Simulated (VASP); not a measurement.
# SrTiO3 in VASP: relaxation of the atoms with PBE+D3(BJ)

Aim: the relaxation of the atoms of SrTiO3 with PBE+D3(BJ).

All numbers are computed with VASP 6.6.1; they aren't measurements. Logs are shortened: lines on timing, memory, paths and dates and some standing lists are left out, and cuts for length are marked.

### 1 The cell of the first run

The cell holds a slab with vacuum, 20 atoms: a = 5.529 Å, b = 5.529 Å, c = 22.865 Å, α = 90.00°, β = 90.00°, γ = 90.00°.

### 2 Relaxation of the atoms, PBE+D3(BJ)

Contents of INCAR:

```
PREC     = Accurate       # precision mode
ENCUT    = 520            # plane-wave cutoff, eV
EDIFF    = 1E-7           # SCF threshold, eV
ISMEAR   = 0              # smearing method
SIGMA    = 0.05           # smearing width, eV
LREAL    = Auto         
LASPH    = T              # aspherical terms in the spheres
NELM     = 60             # most SCF steps
ALGO     = Normal         # electronic algorithm
ISIF     = 2              # what is computed and relaxed
LWAVE    = F              # write WAVECAR
LCHARG   = F              # write CHGCAR
LDIPOL   = T            
IDIPOL   = 3            
DIPOL    = 0.5 0.5 0.509
GGA      = PE             # functional
IVDW     = 12             # dispersion correction
IBRION   = 2              # ionic algorithm
NSW      = 90             # ionic steps
EDIFFG   = -0.03          # ionic threshold
KPAR     = 4
```

Contents of KPOINTS:

```
regular mesh
0
Gamma
  5 5 1
```

Contents of POSCAR:

```
SrTiO3
1.0
    5.5293092379      0.0000000000      0.0000000000
    0.0000000000      5.5293092379      0.0000000000
    0.0000000000      0.0000000000     22.8647180861
Sr O Ti
4 12 4
Selective dynamics
Direct
    0.0000000000      0.5000000000      0.3717517954  F F F
    0.5000000000      0.0000000000      0.3717517954  F F F
    0.0000000000      0.5000000000      0.5427494015  T T T
    0.5000000000      0.0000000000      0.5427494015  T T T
    0.5000000000      0.5000000000      0.3717517954  F F F
    0.0000000000      0.0000000000      0.3717517954  F F F
    0.2500000000      0.7500000000      0.4572505985  F F F
    0.7500000000      0.2500000000      0.4572505985  F F F
    0.2500000000      0.2500000000      0.4572505985  F F F
    0.7500000000      0.7500000000      0.4572505985  F F F
    0.5000000000      0.5000000000      0.5427494015  T T T
    0.0000000000      0.0000000000      0.5427494015  T T T
    0.2500000000      0.7500000000      0.6282482046  T T T
    0.7500000000      0.2500000000      0.6282482046  T T T
    0.2500000000      0.2500000000      0.6282482046  T T T
    0.7500000000      0.7500000000      0.6282482046  T T T
    0.5000000000      0.5000000000      0.4572505985  F F F
    0.0000000000      0.0000000000      0.4572505985  F F F
    0.5000000000      0.5000000000      0.6282482046  T T T
    0.0000000000      0.0000000000      0.6282482046  T T T
```

Potentials or basis: VASP PAW PBE potentials, release 64 (Sr_sv, O, Ti_sv).

On the command line:

```console
> cat potpaw_PBE.64/Sr_sv/POTCAR potpaw_PBE.64/O/POTCAR potpaw_PBE.64/Ti_sv/POTCAR > POTCAR
> mpirun -np 4 vasp_std > vasp.out
```

OUTCAR:

```text
PREC = Accurate
   ENCUT = 520
   EDIFF = 1E-7
   ISMEAR = 0
   LREAL = Auto
   LASPH = T
   NELM = 60
   ISIF = 2
   GGA = PE
   IVDW = 12
   IBRION = 2
   NSW = 90
   EDIFFG = -0.03
 IVDW          = 12

 ion  position               nearest neighbor table
   1  0.000  0.500  0.372-   5 2.76   6 2.76   6 2.76   5 2.76   9 2.76  10 2.76   7 2.76   8 2.76
                            17 3.39  18 3.39  18 3.39  17 3.39   3 3.91   2 3.91   2 3.91   2 3.91
   2  0.500  0.000  0.372-   5 2.76   6 2.76   5 2.76   6 2.76   9 2.76  10 2.76   7 2.76   8 2.76
                            17 3.39  17 3.39  18 3.39  18 3.39   4 3.91   1 3.91   1 3.91   1 3.91
   3  0.000  0.500  0.543-   7 2.76   8 2.76   9 2.76  10 2.76  11 2.76  12 2.76  12 2.76  11 2.76
                            15 2.76  16 2.76  13 2.76  14 2.76  17 3.39  18 3.39  18 3.39  17 3.39
   4  0.500  0.000  0.543-   7 2.76   8 2.76   9 2.76  10 2.76  11 2.76  12 2.76  11 2.76  12 2.76
                            15 2.76  16 2.76  13 2.76  14 2.76  17 3.39  17 3.39  18 3.39  18 3.39
   5  0.500  0.500  0.372-  17 1.95   2 2.76   1 2.76   2 2.76   1 2.76
   6  0.000  0.000  0.372-  18 1.95   2 2.76   1 2.76   1 2.76   2 2.76
   7  0.250  0.750  0.457-  17 1.95  18 1.95   3 2.76   4 2.76   1 2.76   2 2.76
   8  0.750  0.250  0.457-  17 1.95  18 1.95   3 2.76   4 2.76   1 2.76   2 2.76
   9  0.250  0.250  0.457-  17 1.95  18 1.95   3 2.76   4 2.76   1 2.76   2 2.76
  10  0.750  0.750  0.457-  17 1.95  18 1.95   3 2.76   4 2.76   1 2.76   2 2.76
  11  0.500  0.500  0.543-  17 1.95  19 1.95   3 2.76   4 2.76   4 2.76   3 2.76
  12  0.000  0.000  0.543-  18 1.95  20 1.95   3 2.76   4 2.76   3 2.76   4 2.76
  13  0.250  0.750  0.628-  19 1.95  20 1.95   3 2.76   4 2.76
  14  0.750  0.250  0.628-  19 1.95  20 1.95   3 2.76   4 2.76
  15  0.250  0.250  0.628-  19 1.95  20 1.95   3 2.76   4 2.76
  16  0.750  0.750  0.628-  19 1.95  20 1.95   3 2.76   4 2.76
  17  0.500  0.500  0.457-  11 1.95   8 1.95   9 1.95  10 1.95   7 1.95   5 1.95   3 3.39   4 3.39
                             4 3.39   3 3.39   2 3.39   1 3.39   1 3.39   2 3.39
  18  0.000  0.000  0.457-  12 1.95   8 1.95   9 1.95  10 1.95   7 1.95   6 1.95   3 3.39   4 3.39
                             3 3.39   4 3.39   1 3.39   1 3.39   2 3.39   2 3.39
  19  0.500  0.500  0.628-  13 1.95  14 1.95  15 1.95  16 1.95  11 1.95   4 3.39   3 3.39   4 3.39
                             3 3.39
  20  0.000  0.000  0.628-  13 1.95  14 1.95  15 1.95  16 1.95  12 1.95   4 3.39   3 3.39   3 3.39
                             4 3.39

  LATTYP: Found a simple tetragonal cell.
 ALAT       =     5.5293092379
 C/A-ratio  =     4.1351852650

  Lattice vectors:

 A1 = (   5.5293092379,   0.0000000000,   0.0000000000)
 A2 = (   0.0000000000,   5.5293092379,   0.0000000000)
 A3 = (   0.0000000000,   0.0000000000,  22.8647180861)

Analysis of symmetry for initial positions (statically):
=====================================================================
 Subroutine PRICEL returns following result:

  LATTYP: Found a simple tetragonal cell.
 ALAT       =     3.9098120574
 C/A-ratio  =     5.8480350847
[... 12 lines left out ...]
 Subroutine GETGRP returns: Found  8 space group operations
 (whereof  8 operations were pure point group operations)
 out of a pool of 16 trial point group operations.

The static configuration has the point symmetry C_4v.

Analysis of symmetry for dynamics (positions and initial velocities):
=====================================================================
 Subroutine PRICEL returns following result:

  LATTYP: Found a simple tetragonal cell.
 ALAT       =     3.9098120574
 C/A-ratio  =     5.8480350847
[... 12 lines left out ...]
 Subroutine GETGRP returns: Found  8 space group operations
 (whereof  8 operations were pure point group operations)
 out of a pool of 16 trial point group operations.

The dynamic configuration has the point symmetry C_4v.

Analysis of constrained symmetry for selective dynamics:
=====================================================================
 Subroutine PRICEL returns following result:

  LATTYP: Found a simple tetragonal cell.
 ALAT       =     3.9098120574
 C/A-ratio  =     5.8480350847
[... 12 lines left out ...]
 Subroutine GETGRP returns: Found  8 space group operations
 (whereof  8 operations were pure point group operations)
 out of a pool of 16 trial point group operations.

The constrained configuration has the point symmetry C_4v.

 Subroutine INISYM returns: Found  8 space group operations
 (whereof  8 operations are pure point group operations),
 and found     2 'primitive' translations

----------------------------------------------------------------------------------------

                                     Primitive cell

  volume of cell :     349.5245

  direct lattice vectors                    reciprocal lattice vectors
[... 55 lines left out ...]

 Found      6 irreducible k-points:

 Following reciprocal coordinates:
            Coordinates               Weight
  0.000000  0.000000  0.000000      1.000000
  0.200000  0.000000  0.000000      4.000000
  0.400000  0.000000  0.000000      4.000000
  0.200000  0.200000  0.000000      4.000000
  0.400000  0.200000  0.000000      8.000000
  0.400000  0.400000  0.000000      4.000000
   k-points           NKPTS =      6   k-points in BZ     NKDIM =      6   number of bands    NBANDS=     96
   number of dos      NEDOS =    301   number of ions     NIONS =     20
   total plane-waves  NPLWV = 317520
   dimension x,y,z NGX =    42 NGY =   42 NGZ =  180
   dimension x,y,z NGXF=    84 NGYF=   84 NGZF=  360
   ions per type =               4  12   4
   NGX,Y,Z   is equivalent  to a cutoff of  12.63, 12.63, 13.09 a.u.
   NGXF,Y,Z  is equivalent  to a cutoff of  25.26, 25.26, 26.18 a.u.
 SYSTEM =  unknown system
   PREC   = accura    normal or accurate (medium, high low for compatibility)
   ISTART =      0    job   : 0-new  1-cont  2-samecut
   ICHARG =      2    charge: 1-file 2-atom 10-const
   ISPIN  =      1    spin polarized calculation?
   LNONCOLLINEAR =      F non collinear calculations
   LSORBIT =      F    spin-orbit coupling
   LASPH  =      T    aspherical Exc in radial PAW
   ENCUT  =  520.0 eV  38.22 Ry    6.18 a.u.  10.28 10.28 42.51*2*pi/ulx,y,z
   NELM   =     60;   NELMIN=  2; NELMDL= -5     # of ELM steps
   EDIFF  = 0.1E-06   stopping-criterion for ELM
   LREAL  =      T    real-space projection
   EDIFFG = -.3E-01   stopping-criterion for IOM
   NSW    =     90    number of steps for IOM
   IBRION =      2    ionic relax: 0-MD 1-quasi-New 2-CG
   NFREE  =      1    steps in history (QN), initial steepest desc. (CG)
   ISIF   =      2    stress and relaxation
   ISYM   =      2    0-nonsym 1-usesym 2-fastsym
   POTIM  = 0.5000    time-step for ionic-motion
   TEBEG  =    0.0;   TEEND  =   0.0 temperature during run
   PSTRESS=    0.0 pullay stress
   NELECT =     160.0000    total number of electrons
   NUPDOWN=      -1.0000    fix difference up-down
   EMIN   =  10.00;   EMAX   =-10.00  energy-range for DOS
   EFERMI =   0.00;   METHOD = LEGACY
   ISMEAR =     0;   SIGMA  =   0.05  broadening in eV -4-tet -1-fermi 0-gaus
   EFERMI_NEDOS =   21; number of points for ismear=-14 and -15
   IALGO  =     38    algorithm
   IMIX   =      4    mixing-type and parameters
     AMIX     =   0.40;   BMIX     =  1.00
     AMIX_MAG =   1.60;   BMIX_MAG =  1.00
  volume/ion in A,a.u.               =      34.95       235.87
  Fermi-wavevector in a.u.,A,eV,Ry     =   1.001411  1.892392 13.644244  1.002824
  Thomas-Fermi vector in A             =   2.133831
   LORBIT       =      0    0 simple, 1 ext, 2 COOP (PROOUT), +10 PAW based schemes
   GGA     = PE    functional components
   LHFCALC =     F    Hartree Fock is set to
   AEXX    =    0.0000 exact exchange contribution
   IVDW    =    12    specifies the selected vdW correction
   LEPSILON=     F    determine dielectric tensor
   LRPA    =     F    only Hartree local field effects (RPA)
 conjugate gradient relaxation of ions
 non-spin polarized calculation
 Gauss-broadening in eV      SIGMA  =   0.05
  energy-cutoff  :      520.00
  volume of cell :      699.05
 maximum number of plane-waves:     18855
 NGX is ok and might be reduce to    42

 dipolmoment           0.000000      0.000000     -0.033374 electrons x Angstroem

--------------------------------------- Ionic step        1  -------------------------------------------

 number of electron     159.9999962 magnetization

 Free energy of the ion-electron system (eV)
  ---------------------------------------------------
  ext. energy  EPLUGINS =         0.00000000
  ---------------------------------------------------
  free energy    TOTEN  =      -156.00528060 eV

  energy without entropy =     -156.00528060  energy(sigma->0) =     -156.00528060

------------------------ aborting loop because EDIFF is reached ----------------------------------------

 Edisp (eV)   -3.71806

 E8    (eV) :    -1.6769
[... 159 lines left out ...]
  FREE ENERGIE OF THE ION-ELECTRON SYSTEM (eV)
  ---------------------------------------------------
  free  energy   TOTEN  =      -159.9205769092 eV

  energy  without entropy=     -159.9205657912  energy(sigma->0) =     -159.92057135

[... ionic steps 4 to 16 ...]

--------------------------------------- Ionic step       17  -------------------------------------------

 number of electron     159.9999964 magnetization

------------------------ aborting loop because EDIFF is reached ----------------------------------------
[... 111 lines left out ...]
--------------------------------------- Ionic step       19  -------------------------------------------

 number of electron     159.9999964 magnetization

 dipolmoment           0.000000      0.000000      0.589307 electrons x Angstroem

 Free energy of the ion-electron system (eV)
  ---------------------------------------------------
  ext. energy  EPLUGINS =         0.00000000
  ---------------------------------------------------
  free energy    TOTEN  =      -156.34793514 eV

  energy without entropy =     -156.34793514  energy(sigma->0) =     -156.34793514

 E-fermi :  -0.3012     XC(G=0):  -4.5163

 val. band max:       -0.6806019281   @ k =   0.0000   0.0000   0.0000
 cond. band min:       0.1823080733   @ k =   0.0000   0.0000   0.0000
 fundamental gap:      0.8629100014
 Fermi energy:        -0.3011667756

 k-point     1 :       0.0000    0.0000    0.0000
  band No.  band energies     occupation
      1     -58.0494      2.00000
      2     -58.0464      2.00000
      3     -57.7761      2.00000
      4     -57.7732      2.00000
      5     -35.5675      2.00000
      6     -35.5315      2.00000
[... 559 lines left out ...]
     91       2.4139      0.00000
     92       2.5256      0.00000
 [bands above 92 left out]

------------------------ aborting loop because EDIFF is reached ----------------------------------------

 vacuum level on the upper side and lower side of the slab       (xc-potential included)         1.695        -1.771

 Edisp (eV)   -3.70631

 E8    (eV) :    -1.6705

  FORCE on cell =-STRESS in cart. coord.  units (eV):
  Direction    XX          YY          ZZ          XY          YZ          ZX
  --------------------------------------------------------------------------------------
  -------------------------------------------------------------------------------------
  Total      -9.24602    -9.24602    -3.27181     0.00000     0.00000     0.00000
  in kB     -21.19132   -21.19132    -7.49878     0.00000     0.00000     0.00000
  external pressure =      -16.63 kB  Pullay stress =        0.00 kB
[... 35 lines left out ...]
  FREE ENERGIE OF THE ION-ELECTRON SYSTEM (eV)
  ---------------------------------------------------
  free  energy   TOTEN  =      -160.0542478089 eV

  energy  without entropy=     -160.0542478089  energy(sigma->0) =     -160.05424781

 reached required accuracy - stopping structural energy minimisation

 vacuum level on the upper side and lower side of the slab         4.613         1.077
```

Wall time 63 min (4 MPI ranks of Intel Xeon Platinum 8488C (Sapphire Rapids), shared host); peak memory 0.93 GiB.

Results:

- Free energy: -160.0542 eV
- Energy gained by relaxing: 16.5 meV/atom
- Ionic steps: 19
- Band gap on the k mesh: 0.86 eV
- Dispersion energy per atom: -0.185 eV

Step by step:
```tsv
step	energy change (eV)	largest force on free atoms (eV/Å)	pressure (GPa)
1	0.0000	1.9266	-1.95
2	-0.1596	1.5021	-1.44
3	-0.1972	0.9913	-1.63
4	-0.2858	0.4722	-1.51
5	-0.2951	0.4022	-1.45
6	-0.3178	0.1751	-1.42
7	-0.3224	0.0823	-1.40
8	-0.3225	0.0712	-1.40
9	-0.3237	0.0674	-1.44
10	-0.3268	0.1237	-1.53
11	-0.3274	0.2840	-1.70
12	-0.3284	0.2110	-1.62
13	-0.3290	0.1840	-1.63
14	-0.3301	0.1007	-1.65
15	-0.3306	0.0638	-1.68
16	-0.3307	0.0415	-1.67
17	-0.3307	0.0387	-1.67
18	-0.3308	0.0301	-1.67
19	-0.3309	0.0222	-1.66
```

Final structure:
```cif
data_structure
_symmetry_space_group_name_H-M 'P 1'
_symmetry_Int_Tables_number 1
_cell_length_a 5.5293
_cell_length_b 5.5293
_cell_length_c 22.8647
_cell_angle_alpha 90.000
_cell_angle_beta 90.000
_cell_angle_gamma 90.000
_cell_volume 699.05
loop_
_atom_site_label
_atom_site_type_symbol
_atom_site_fract_x
_atom_site_fract_y
_atom_site_fract_z
_atom_site_occupancy
Sr1 Sr 0.00000 0.50000 0.37175 1
Sr2 Sr 0.50000 0.00000 0.37175 1
Sr3 Sr 0.00000 0.50000 0.55055 1
Sr4 Sr 0.50000 0.00000 0.55055 1
O1 O 0.50000 0.50000 0.37175 1
O2 O 0.00000 0.00000 0.37175 1
O3 O 0.25000 0.75000 0.45725 1
O4 O 0.75000 0.25000 0.45725 1
O5 O 0.25000 0.25000 0.45725 1
O6 O 0.75000 0.75000 0.45725 1
O7 O 0.50000 0.50000 0.54492 1
O8 O 0.00000 0.00000 0.54492 1
O9 O 0.25000 0.75000 0.63002 1
O10 O 0.75000 0.25000 0.63002 1
O11 O 0.25000 0.25000 0.63002 1
O12 O 0.75000 0.75000 0.63002 1
Ti1 Ti 0.50000 0.50000 0.45725 1
Ti2 Ti 0.00000 0.00000 0.45725 1
Ti3 Ti 0.50000 0.50000 0.62584 1
Ti4 Ti 0.00000 0.00000 0.62584 1
```
